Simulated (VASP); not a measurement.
Runs of VASP 6.6.1 on ZnCu2. The structure is that of space group P-3m1 (No. 164), or close to it. The cells are those of the table. 

```tsv
cell	k mesh	gap on the mesh (eV)	pressure (GPa)	largest force (eV/Å)
a = 2.538, b = 2.558, c = 6.311 Å, angles 89.5, 91.6, 120.3°, 3 atoms	4 × 4 × 2	none	(a)	0.15
a = 2.538, b = 2.558, c = 6.311 Å, angles 89.5, 91.6, 120.3°, 3 atoms	6 × 6 × 2	none	4.1	0.18
a = 2.584, b = 2.584, c = 6.293 Å, angles 90.0, 90.0, 120.0°, 3 atoms	18 × 18 × 8	none	(b)	-
a = 2.538, b = 2.558, c = 6.311 Å, angles 89.5, 91.6, 120.3°, 3 atoms	4 × 4 × 1	none	6.1	0.15
a = 2.538, b = 2.558, c = 6.311 Å, angles 89.5, 91.6, 120.3°, 3 atoms	8 × 8 × 4	none	4.0	0.17
```

Alike in all rows: task single point; level PBEsol; potentials or basis VASP PAW PBE potentials, release 64 (Zn, Cu); no spin polarisation; cutoff (eV) 520; smearing gaussian 0.1 eV.

Fill in the values left out.

(a) 4.3; (b) -0.3.

Caveats: some runs use coarse meshes; the PAW data sets were made with another functional, which shifts forces and pressure a little.

A gap of «none» marks levels without a gap at the run's occupations.

Time and hardware: 5 timed runs behind this (PBEsol single point; inputs of 3 atoms) needed 9.9 s to 2.4 min of wall time each (median 20 s), on one MPI rank of Intel Xeon Platinum 8559C (Emerald Rapids). Launch command: `mpirun -np 1 vasp_std > vasp.out`. The hosts were shared with other jobs.
